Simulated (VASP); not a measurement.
# AlAs (F-43m) in VASP: single point with PBEsol

Aim: the single point of AlAs with PBEsol.

Program: VASP 6.6.1. These are calculated values, not measurements. Logs are shortened: lines on timing, memory, paths and dates and some standing lists are left out, and cuts for length are marked.

## (1) The cell of the first run

Symmetry: F-43m, No. 216, cubic system. The conventional cell has a = 5.675 Å, b = 5.675 Å, c = 5.675 Å, α = 90.00°, β = 90.00°, γ = 90.00°. Within 3.2 Å of Al (site symmetry -43m) lie 4 As at 2.46 Å. As (site symmetry -43m) has 4 Al at 2.46 Å within 3.2 Å.

## (2) Single point, PBEsol

Input file INCAR:

```
SYSTEM = AlAs
ALGO = Normal
EDIFF = 1E-6
ENCUT = 500
GGA = PS
GGA_COMPAT = .FALSE.
ISIF = 2
ISMEAR = 0
LASPH = .TRUE.
LCHARG = .TRUE.
LELF = .TRUE.
LREAL = .FALSE.
LVHAR = .TRUE.
LWAVE = .FALSE.
NBANDS = 11
NELM = 120
PREC = Accurate
SIGMA = 0.02
```

Input file KPOINTS:

```
k-points
0
G
  12 12 12
  0 0 0
```

Input file POSCAR:

```
AlAs
1.0
    0.0000000000      2.8373087723      2.8373087723
    2.8373087723      0.0000000000      2.8373087723
    2.8373087723      2.8373087723      0.0000000000
Al As
1 1
Direct
    0.0000000000      0.0000000000      0.0000000000
    0.2500000000      0.2500000000      0.2500000000
```

Potentials or basis: VASP PAW PBE potentials, release 64 (Al, As).

Run with:

```bash
> cat potpaw_PBE.64/Al/POTCAR potpaw_PBE.64/As/POTCAR > POTCAR
> mpirun -np 1 vasp_std > vasp.out
```

OUTCAR:

```text
SYSTEM = AlAs
   EDIFF = 1E-6
   ENCUT = 500
   GGA = PS
   ISIF = 2
   ISMEAR = 0
   LASPH = .TRUE.
   LREAL = .FALSE.
   NELM = 120
   PREC = Accurate

 ion  position               nearest neighbor table
   1  0.000  0.000  0.000-   2 2.46   2 2.46   2 2.46   2 2.46
   2  0.250  0.250  0.250-   1 2.46   1 2.46   1 2.46   1 2.46

  LATTYP: Found a face centered cubic cell.
 ALAT       =     5.6746175446

  Lattice vectors:

 A1 = (   0.0000000000,   2.8373087723,   2.8373087723)
 A2 = (   2.8373087723,   0.0000000000,   2.8373087723)
 A3 = (   2.8373087723,   2.8373087723,   0.0000000000)

Analysis of symmetry for initial positions (statically):
=====================================================================
 Subroutine PRICEL returns:
 Original cell was already a primitive cell.

 Routine SETGRP: Setting up the symmetry group for a
 face centered cubic supercell.

 Subroutine GETGRP returns: Found 24 space group operations
 (whereof 24 operations were pure point group operations)
 out of a pool of 48 trial point group operations.

The static configuration has the point symmetry T_d .

Analysis of symmetry for dynamics (positions and initial velocities):
=====================================================================
 Subroutine PRICEL returns:
 Original cell was already a primitive cell.

 Routine SETGRP: Setting up the symmetry group for a
 face centered cubic supercell.

 Subroutine GETGRP returns: Found 24 space group operations
 (whereof 24 operations were pure point group operations)
 out of a pool of 48 trial point group operations.

The dynamic configuration has the point symmetry T_d .

 Subroutine INISYM returns: Found 24 space group operations
 (whereof 24 operations are pure point group operations),
 and found     1 'primitive' translations

----------------------------------------------------------------------------------------

                                     Primitive cell

  volume of cell :      45.6825

  direct lattice vectors                    reciprocal lattice vectors
     0.000000000  2.837308772  2.837308772    -0.176223330  0.176223330  0.176223330
     2.837308772  0.000000000  2.837308772     0.176223330 -0.176223330  0.176223330
     2.837308772  2.837308772  0.000000000     0.176223330  0.176223330 -0.176223330

  length of vectors
     4.012560546  4.012560546  4.012560546     0.305227761  0.305227761  0.305227761

  position of ions in fractional coordinates (direct lattice)
     0.000000000  0.000000000  0.000000000
     0.250000000  0.250000000  0.250000000

  ion indices of the primitive-cell ions
   primitive index   ion index
                 1           1
                 2           2

----------------------------------------------------------------------------------------

 KPOINTS: k-points

Automatic generation of k-mesh.
 Grid dimensions read from file:
 generate k-points for:   12   12   12

 Generating k-lattice:

  Cartesian coordinates                     Fractional coordinates (reciprocal lattice)
    -0.014685277  0.014685277  0.014685277     0.083333333  0.000000000  0.000000000
     0.014685277 -0.014685277  0.014685277     0.000000000  0.083333333  0.000000000
     0.014685277  0.014685277 -0.014685277     0.000000000  0.000000000  0.083333333

  Length of vectors
     0.025435647  0.025435647  0.025435647

  Shift w.r.t. Gamma in fractional coordinates (k-lattice)
     0.000000000  0.000000000  0.000000000

 Subroutine IBZKPT returns following result:
 ===========================================

 Found     72 irreducible k-points:

 Following reciprocal coordinates:
            Coordinates               Weight
  0.000000  0.000000  0.000000      1.000000
  0.083333  0.000000  0.000000      8.000000
  0.166667  0.000000  0.000000      8.000000
  0.250000  0.000000  0.000000      8.000000
  0.333333  0.000000  0.000000      8.000000
  0.416667  0.000000  0.000000      8.000000
[... 16 lines left out ...]
  0.500000  0.166667  0.000000     24.000000
 -0.416667  0.166667  0.000000     24.000000
 [... further k-points ...]
   k-points           NKPTS =     72   k-points in BZ     NKDIM =     72   number of bands    NBANDS=     11
   number of dos      NEDOS =    301   number of ions     NIONS =      2
   total plane-waves  NPLWV =  27000
   dimension x,y,z NGX =    30 NGY =   30 NGZ =   30
   dimension x,y,z NGXF=    60 NGYF=   60 NGZF=   60
   ions per type =               1   1
   NGX,Y,Z   is equivalent  to a cutoff of  12.43, 12.43, 12.43 a.u.
   NGXF,Y,Z  is equivalent  to a cutoff of  24.86, 24.86, 24.86 a.u.
 SYSTEM =  AlAs
   PREC   = accura    normal or accurate (medium, high low for compatibility)
   ISTART =      0    job   : 0-new  1-cont  2-samecut
   ICHARG =      2    charge: 1-file 2-atom 10-const
   ISPIN  =      1    spin polarized calculation?
   LNONCOLLINEAR =      F non collinear calculations
   LSORBIT =      F    spin-orbit coupling
   LASPH  =      T    aspherical Exc in radial PAW
   ENCUT  =  500.0 eV  36.75 Ry    6.06 a.u.   7.32  7.32  7.32*2*pi/ulx,y,z
   NELM   =    120;   NELMIN=  2; NELMDL= -5     # of ELM steps
   EDIFF  = 0.1E-05   stopping-criterion for ELM
   LREAL  =      F    real-space projection
   EDIFFG = 0.1E-04   stopping-criterion for IOM
   NSW    =      0    number of steps for IOM
   IBRION =     -1    ionic relax: 0-MD 1-quasi-New 2-CG
   NFREE  =      0    steps in history (QN), initial steepest desc. (CG)
   ISIF   =      2    stress and relaxation
   ISYM   =      2    0-nonsym 1-usesym 2-fastsym
   POTIM  = 0.5000    time-step for ionic-motion
   TEBEG  =    0.0;   TEEND  =   0.0 temperature during run
   PSTRESS=    0.0 pullay stress
   NELECT =       8.0000    total number of electrons
   NUPDOWN=      -1.0000    fix difference up-down
   EMIN   =  10.00;   EMAX   =-10.00  energy-range for DOS
   EFERMI =   0.00;   METHOD = LEGACY
   ISMEAR =     0;   SIGMA  =   0.02  broadening in eV -4-tet -1-fermi 0-gaus
   EFERMI_NEDOS =   21; number of points for ismear=-14 and -15
   IALGO  =     38    algorithm
   IMIX   =      4    mixing-type and parameters
     AMIX     =   0.40;   BMIX     =  1.00
     AMIX_MAG =   1.60;   BMIX_MAG =  1.00
  volume/ion in A,a.u.               =      22.84       154.14
  Fermi-wavevector in a.u.,A,eV,Ry     =   0.915914  1.730827 11.413917  0.838899
  Thomas-Fermi vector in A             =   2.040710
   LORBIT       =      0    0 simple, 1 ext, 2 COOP (PROOUT), +10 PAW based schemes
   GGA     = PS    functional components
   LHFCALC =     F    Hartree Fock is set to
   AEXX    =    0.0000 exact exchange contribution
   IVDW    =     0    specifies the selected vdW correction
   LEPSILON=     F    determine dielectric tensor
   LRPA    =     F    only Hartree local field effects (RPA)
 non-spin polarized calculation
 Gauss-broadening in eV      SIGMA  =   0.02
  energy-cutoff  :      500.00
  volume of cell :       45.68
 maximum number of plane-waves:      1211
 NGX is ok and might be reduce to    30

 number of electron       8.0000000 magnetization

 Free energy of the ion-electron system (eV)
  ---------------------------------------------------
  ext. energy  EPLUGINS =         0.00000000
  ---------------------------------------------------
  free energy    TOTEN  =       -10.06644296 eV

  energy without entropy =      -10.06644296  energy(sigma->0) =      -10.06644296

 E-fermi :   3.8548     XC(G=0):  -9.1679

 val. band max:        3.7390121385   @ k =   0.0000   0.0000   0.0000
 cond. band min:       5.0714883422   @ k =   0.5000   0.5000   0.0000
 fundamental gap:      1.3324762038
 Fermi energy:         3.8547530134

 k-point     1 :       0.0000    0.0000    0.0000
  band No.  band energies     occupation
      1      -8.1070      2.00000
      2       3.7390      2.00000
      3       3.7390      2.00000
      4       3.7390      2.00000
      5       5.6622      0.00000
      6       7.9905      0.00000
      7       7.9905      0.00000
      8       7.9905      0.00000
      9      12.4106      0.00000
     10      12.7157      0.00000
     11      12.7157      0.00000

 k-point     2 :       0.0833    0.0000    0.0000
  band No.  band energies     occupation
      1      -8.0389      2.00000
      2       2.9432      2.00000
      3       3.6628      2.00000
      4       3.6628      2.00000
      5       6.2055      0.00000
      6       8.0955      0.00000
      7       8.1273      0.00000
      8       8.1273      0.00000
      9      12.3507      0.00000
     10      12.3507      0.00000
     11      12.7904      0.00000

 k-point     3 :       0.1667    0.0000    0.0000
  band No.  band energies     occupation
      1      -7.8405      2.00000
      2       1.6273      2.00000
      3       3.4770      2.00000
      4       3.4770      2.00000
      5       6.4707      0.00000
      6       8.4237      0.00000
      7       8.4237      0.00000
      8       8.8478      0.00000
      9      11.9083      0.00000
     10      11.9083      0.00000
     11      13.2924      0.00000

 k-point     4 :       0.2500    0.0000    0.0000
  band No.  band energies     occupation
      1      -7.5333      2.00000
      2       0.3427      2.00000
      3       3.2622      2.00000
      4       3.2622      2.00000
      5       6.2675      0.00000
      6       8.6062      0.00000
      7       8.6062      0.00000
      8      10.0762      0.00000
      9      11.9801      0.00000
     10      11.9801      0.00000
     11      12.9476      0.00000
[... 239 lines left out ...]
 k-point    22 :       0.4167    0.1667    0.0000
  band No.  band energies     occupation
      1      -6.8527      2.00000
      2      -0.9714      2.00000
      3       1.9252      2.00000
      4       2.4385      2.00000
      5       6.6471      0.00000
      6       8.5075      0.00000
      7       9.5973      0.00000
      8       9.7191      0.00000
      9      13.3274      0.00000
     10      14.8398      0.00000
     11      14.8642      0.00000

 k-point    23 :       0.5000    0.1667    0.0000
  band No.  band energies     occupation
      1      -6.5910      2.00000
      2      -1.5213      2.00000
      3       1.6204      2.00000
      4       2.4791      2.00000
      5       6.6256      0.00000
      6       8.4390      0.00000
      7       9.4617      0.00000
      8      10.7703      0.00000
      9      13.2784      0.00000
     10      15.0585      0.00000
     11      15.4853      0.00000

 k-point    24 :      -0.4167    0.1667    0.0000
  band No.  band energies     occupation
      1      -6.5508      2.00000
      2      -1.5961      2.00000
      3       1.4389      2.00000
      4       2.6271      2.00000
      5       6.7303      0.00000
      6       8.4186      0.00000
      7       9.2583      0.00000
      8      11.7821      0.00000
      9      13.0104      0.00000
     10      13.4642      0.00000
     11      14.8894      0.00000

 [... further k-points ...]

------------------------ aborting loop because EDIFF is reached ----------------------------------------

  FORCE on cell =-STRESS in cart. coord.  units (eV):
  Direction    XX          YY          ZZ          XY          YZ          ZX
  --------------------------------------------------------------------------------------
  -------------------------------------------------------------------------------------
  Total        0.0782276      0.0782276      0.0782276      0.0000000      0.0000000     -0.0000000
  in kB        2.7436009      2.7436009      2.7436009      0.0000000      0.0000000     -0.0000000
  external PRESSURE =       2.7436009 kB  Pullay stress =       0.0000000 kB

 VOLUME and BASIS-vectors are now :
 -----------------------------------------------------------------------------
  energy-cutoff  :      500.00
  volume of cell :       45.68
      direct lattice vectors                 reciprocal lattice vectors
     0.000000000  2.837308772  2.837308772    -0.176223330  0.176223330  0.176223330
     2.837308772  0.000000000  2.837308772     0.176223330 -0.176223330  0.176223330
     2.837308772  2.837308772  0.000000000     0.176223330  0.176223330 -0.176223330

 POSITION                                       TOTAL-FORCE (eV/Angst)
 -----------------------------------------------------------------------------------
      0.00000      0.00000      0.00000         0.000000      0.000000      0.000000
      1.41865      1.41865      1.41865        -0.000000     -0.000000     -0.000000
 -----------------------------------------------------------------------------------
    total drift:                                0.000000      0.000000      0.000000

  FREE ENERGIE OF THE ION-ELECTRON SYSTEM (eV)
  ---------------------------------------------------
  free  energy   TOTEN  =       -10.0664429581 eV

  energy  without entropy=      -10.0664429581  energy(sigma->0) =      -10.06644296
```

Run time: 25 s. Hardware: 1 thread of AMD EPYC 7R13 (Zen 3), shared host; peak memory 0.16 GiB.

Results:

```yaml
Free_energy: -10.0664 eV
Pressure: 0.3 GPa
Band_gap_on_the_k_mesh: 1.33 eV (least direct gap 1.92 eV)
```

Caveat: the PAW data sets were made with another functional, which shifts forces and pressure a little.
